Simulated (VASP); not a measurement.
Crystal: MnAs.

```
CELL_PARAMETERS angstrom
3.71000 0.00000 0.00000
-1.85500 3.21295 0.00000
0.00000 0.00000 5.69100
ATOMIC_POSITIONS crystal
As 0.66667 0.33333 0.75000
As 0.33333 0.66667 0.25000
Mn 0.00000 0.00000 0.50000
Mn 0.00000 0.00000 0.00000
```

Base run:

| Property | Result |
| --- | --- |
| Program | VASP 6.6.1 |
| Functional | PBEsol |
| Potentials or basis | VASP PAW PBE potentials, release 64 (As, Mn_pv) |
| Cutoff | 520 eV |
| k mesh | 8 × 8 × 5 |
| Occupations | fermi-dirac, width 0.05 eV |
| Spin | collinear spin, ferromagnetic start |
| Starting moments | [0.0, 0.0, 4.0, 4.0] μB |

Its results: pressure -8.5 GPa; net moment 6.22 μB per cell; site moments As -0.12; Mn +3.16 μB.

Problem. After a change of settings the same cell gave: pressure 8.6 GPa; net moment 7.95 μB per cell; site moments As -0.19; Mn +4.08 μB. Which change was it?
A. functional from PBEsol to PBE; occupations from fermi-dirac, width 0.05 eV to gaussian, width 0.012 eV
B. functional from PBEsol to r2SCAN
C. functional from PBEsol to PBE-based screened hybrid with 25 % exact exchange; cutoff from 520 eV to 400 eV; k mesh from 8 × 8 × 5 to 4 × 4 × 3
D. functional from PBEsol to LDA; potentials or basis from VASP PAW PBE potentials, release 64 (As, Mn_pv) to VASP PAW LDA potentials, release 64 (As, Mn_pv)

Solution. C.

Caveats: some runs use coarse meshes; the PAW data sets were made with another functional, which shifts forces and pressure a little; the run started ferromagnetic, and an antiferromagnetic order may lie lower in energy; the cell stands under tension (at least some runs).

Time and hardware: 6 timed runs behind this (inputs of 4 atoms) took 51 s to 1.9 h of wall time each (median 64 s), on one MPI rank of AMD EPYC 7R13 or Intel Xeon 6975P-C (Granite Rapids). Among them: LDA single point, 51 s; PBEsol single point, 61 s; PBE single point (2 runs), 57 to 67 s each; r2SCAN single point, 3.1 min. Launch command: `mpirun -np 1 vasp_std > vasp.out`. The times give a sense of scale, and aren't a controlled comparison. The hosts were shared, so the times are rough.
